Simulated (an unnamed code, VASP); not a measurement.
One calculation of Ni, two programs

```
CELL_PARAMETERS angstrom
0.00000 3.53173 3.53173
1.76587 0.00000 1.76587
1.76587 1.76587 0.00000
ATOMIC_POSITIONS crystal
Ni 0.00000 0.00000 0.00000
Ni 0.50000 0.00000 0.00000
```

Alike in both runs: task single point; functional r2SCAN; k mesh 7 × 14 × 14; occupations fermi-dirac, width 0.05 eV; collinear spin.

|  | VASP | unnamed code |
| --- | --- | --- |
| version | VASP 6.6.1 | unnamed code |
| potentials or method | VASP PAW PBE potentials, release 64 (Ni) | PAW, plane waves, scalar-relativistic |
| plane-wave cutoff (eV) | 520 | 500 |
| valence electrons in the cell | 20 | 36 |

The unnamed code gave:

```
pressure (GPa)                                                : -8.8
net moment per atom (μB)                                      : 0.76
size of the moment on the site where the two differ most (μB) : 0.83
```

Problem. Estimate VASP's values.

Solution. Pressure (GPa): -8.5; net moment per atom (μB): 0.75; size of the moment on the site where the two differ most (μB): 0.78.

VASP's potentials were made for PBE, not for r2SCAN. Site moments also hang on the region over which each program counts them. VASP's potentials hold 20 valence electrons a cell and the unnamed code's 36, so a difference there can come from the potentials and not from the codes. The unnamed code's warnings: stability check not made.
